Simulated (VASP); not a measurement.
TiO2: relaxation of cell and atoms with LDA

Crystal: TiO2.

```
Ti O
1.0
     4.54816    0.00000    0.00000
     0.00000    4.54816    0.00000
     0.00000    0.00000    2.91713
Ti O
2 4
Cartesian
  0.0000 0.0000 0.0000
  2.2741 2.2741 1.4586
  1.3825 1.3825 0.0000
  0.8916 3.6566 1.4586
  3.1657 3.1657 0.0000
  3.6566 0.8916 1.4586
```

| Quantity | Value |
| --- | --- |
| Program | VASP 6.6.1 |
| Task | relaxation of cell and atoms |
| Functional | LDA |
| Potentials or basis | VASP PAW LDA potentials, release 64 (Ti_sv, O) |
| Cutoff | 600 eV |
| k mesh | 6 × 6 × 8 |
| Occupations | gaussian, width 0.01 eV |
| Spin | no spin polarisation |
| Target pressure | 7 GPa |
| Dipole correction | no |
| Further INCAR settings | ALGO = Normal; EDIFF = 1e-06; IBRION = 2; EDIFFG = -0.002; NSW = 100; ISIF = 3 |

```json
{
  "Relaxed volume": "9.82 Å³/atom",
  "Relaxed cell": "a = 4.504 Å, b = 4.504 Å, c = 2.906 Å, α = 90.00°, β = 90.00°, γ = 90.00°",
  "Space group after relaxing (to 0.1 Å)": "P4_2/mnm (No. 136)",
  "Energy change on relaxing (the run minimises the enthalpy)": "+5.6 meV/atom",
  "Ionic steps": "17",
  "Pressure after relaxing": "7.0 GPa",
  "Band gap on the k mesh": "1.84 eV"
}
```

The path:
| step | energy change (eV) | largest force (eV/Å) | pressure (GPa) | volume (Å³) |
| --- | --- | --- | --- | --- |
| 1 | 0.0000 | 0.0357 | 0.96 | 60.34 |
| 2 | 0.1764 | 0.2830 | 17.36 | 57.09 |
| 3 | 0.0319 | 0.1320 | 7.01 | 59.03 |
| 4 | 0.0331 | 0.1341 | 7.10 | 59.01 |
| 5 | 0.0349 | 0.0128 | 7.08 | 58.91 |
| 6 | 0.0348 | 0.0094 | 7.10 | 58.91 |
| 7 | 0.0347 | 0.0064 | 7.12 | 58.91 |
| 8 | 0.0323 | 0.0040 | 6.85 | 58.97 |
| 9 | 0.0332 | 0.0051 | 6.91 | 58.95 |
| 10 | 0.0334 | 0.0051 | 6.98 | 58.94 |
| 11 | 0.0333 | 0.0050 | 6.98 | 58.94 |
| 12 | 0.0332 | 0.0046 | 6.96 | 58.95 |
| 13 | 0.0332 | 0.0038 | 6.95 | 58.95 |
| 14 | 0.0337 | 0.0001 | 6.98 | 58.94 |
| 15 | 0.0339 | 0.0026 | 7.03 | 58.93 |
| 16 | 0.0338 | 0.0009 | 7.02 | 58.93 |
| 17 | 0.0337 | 0.0001 | 7.01 | 58.93 |

Final structure:
```xyz
6
Lattice="4.5035 0.0000 0.0000 0.0000 4.5035 0.0000 0.0000 0.0000 2.9058" Properties=species:S:1:pos:R:3 pbc="T T T"
Ti    0.0000    0.0000    0.0000
Ti    2.2518    2.2518    1.4529
O     1.3649    1.3649    0.0000
O     0.8869    3.6166    1.4529
O     3.1386    3.1386    0.0000
O     3.6166    0.8869    1.4529
```

Levels at points of the mesh, in eV from the valence-band top:
```tsv
k point	band 22	band 23	band 24	band 25	band 26	band 27
(0.00, 0.00, 0.00)	-0.50	-0.50	0.00	1.84	2.13	2.42
(0.50, 0.00, 0.00)	-1.78	-0.82	-0.82	2.58	2.58	3.19
(0.50, 0.50, 0.00)	-1.37	-1.14	-1.14	1.88	1.88	2.59
(0.00, 0.00, 0.50)	-2.73	-1.50	-1.50	3.14	3.14	3.33
(0.50, 0.00, 0.50)	-2.21	-1.16	-1.16	1.89	1.89	3.36
(0.50, 0.50, 0.50)	-1.47	-0.69	-0.69	2.68	2.68	3.30
```

Run time: 14 min on 1 thread of Intel Xeon 8259CL, on a shared host, peak memory 0.22 GiB.

Caveat: the cell is relaxed towards a set pressure, so the run minimises the enthalpy, not the energy. A k mesh can miss the band edges.
